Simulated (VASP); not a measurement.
A run of VASP 6.6.1 is set up as follows.

The input INCAR:

```
SYSTEM = W8C7
ALGO     = Normal         ! electronic algorithm
EDIFF    = 1E-6           ! SCF threshold, eV
ENCUT    = 520            ! plane-wave cutoff, eV
GGA      = PE             ! functional
GGA_COMPAT= .FALSE.      
ISIF     = 2              ! what is computed and relaxed
ISMEAR   = 1              ! smearing method
LASPH    = .TRUE.         ! aspherical terms in the spheres
LCHARG   = .TRUE.         ! write CHGCAR
LELF     = .TRUE.         ! ELF
LREAL    = .FALSE.        ! projectors in reciprocal space
LVHAR    = .TRUE.       
LWAVE    = .FALSE.        ! write WAVECAR
NBANDS   = 83             ! bands
NELM     = 120            ! most SCF steps
PREC     = Accurate       ! precision mode
SIGMA    = 0.1            ! smearing width, eV
```

File KPOINTS:

```
k-points
0
G
  4 4 3
  0 0 0
```

File POSCAR:

```
W8C7
1.0
    5.8441481200      0.0000000000      0.0000000000
   -2.9220740600      5.0611807300      0.0000000000
    0.0000000000      0.0000000000      5.6926483200
W C
8 7
Direct
   -0.0002718185     -0.0000754765     -0.0042284362
   -0.0003635588     -0.0000707345      0.4926991520
   -0.0198652365      0.4901216005      0.0018985891
    0.0079833512      0.5040871164      0.4996895715
    0.5098026165      0.0200672541      0.0019149260
    0.4954797392     -0.0083848023      0.4996964225
    0.5099889628      0.4896590602      0.0019226552
    0.4954759922      0.5040557009      0.4997088947
    0.3336074998      0.1668553338      0.2514692494
    0.3377700843      0.1688969522      0.7402737290
    0.3336789438      0.6666501712     -0.1295980286
    0.8326949606      0.1670189320      0.2513132587
    0.8306606290      0.1690945346      0.7403965190
    0.8327519029      0.6658973824      0.2513896731
    0.8307431892      0.6617574394      0.7403332795
```

Potentials or basis: VASP PAW PBE potentials, release 64 (W_sv, C).

Run with:

```bash
$ cat potpaw_PBE.64/W_sv/POTCAR potpaw_PBE.64/C/POTCAR > POTCAR
$ mpirun -np 1 vasp_std > vasp.out
```

Task: Predict the largest force.

Result: 6.078 eV/Å.

Task: What does it give for the pressure?

Result: 7.4 GPa.

Task: Estimate the band gap on the k mesh.

Result: Zero (bands 70 and 71 overlap by 0.60 eV).

Forces in eV/Å, atoms in the order of the input:
```
W   -0.001 -0.001  0.328
W   -0.001 -0.003  0.175
W    0.403  0.229  0.651
W   -0.077 -0.048  0.526
W    0.012 -0.490  0.651
W    0.009  0.096  0.527
W   -0.433  0.259  0.653
W    0.091 -0.045  0.527
C   -0.074 -0.043  0.250
C    0.089  0.052  0.431
C   -0.026 -0.001 -6.078
C    0.083 -0.048  0.257
C   -0.078  0.047  0.422
C    0.001  0.092  0.253
C    0.002 -0.095  0.427
```

Caveat: the k points lie up to 0.37 Å⁻¹ apart, too coarse for converged energies and pressures of a metal; spin-orbit coupling is left out, which moves the levels of the heavy elements.

Run time: the PBE single point behind this (15 atoms in its input) took 15 min (wall time) on one MPI rank of virtual AMD Turin. The host was shared with other jobs, which can slow a run.
